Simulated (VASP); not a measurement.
Input of a VASP 6.6.1 run:

INCAR

```
SYSTEM = TaIn
PREC = Accurate
ENCUT = 500
EDIFF = 1E-6
ISMEAR = 0
SIGMA = 0.1
LREAL = .False.
LASPH = .True.
NELM = 120
ALGO = Normal
ISIF = 2
LWAVE = .False.
LCHARG = .False.
GGA = PE
NBANDS = 19
GGA_COMPAT = .False.
```

Contents of KPOINTS:

```
regular mesh
0
Gamma
  6 6 6
  0 0 0
```

Contents of POSCAR:

```
TaIn
1.0
    0.0000000000      2.8104090741      2.8104090741
    2.8104090741      0.0000000000      2.8104090741
    2.8104090741      2.8104090741      0.0000000000
Ta In
1 1
Direct
    0.0000000000      0.0000000000      0.0000000000
    0.5000000000      0.5000000000      0.5000000000
```

Potentials or basis: VASP PAW PBE potentials, release 64 (Ta_pv, In_d).

The run is started by

```sh
$ cat potpaw_PBE.64/Ta_pv/POTCAR potpaw_PBE.64/In_d/POTCAR > POTCAR
$ mpirun -np 1 vasp_std > vasp.out
```

What does it give for the pressure?

0.0 GPa.

What does it give for the band gap on the k mesh?

Zero (bands 12 and 13 overlap by 1.52 eV).

Caveat: spin-orbit coupling is left out, which moves the levels of the heavy elements.

Timing: the PBE single point behind this (2 atoms in its input) took 16 s on one MPI rank of Intel Xeon 8481C. The host was shared with other jobs, which can slow a run.
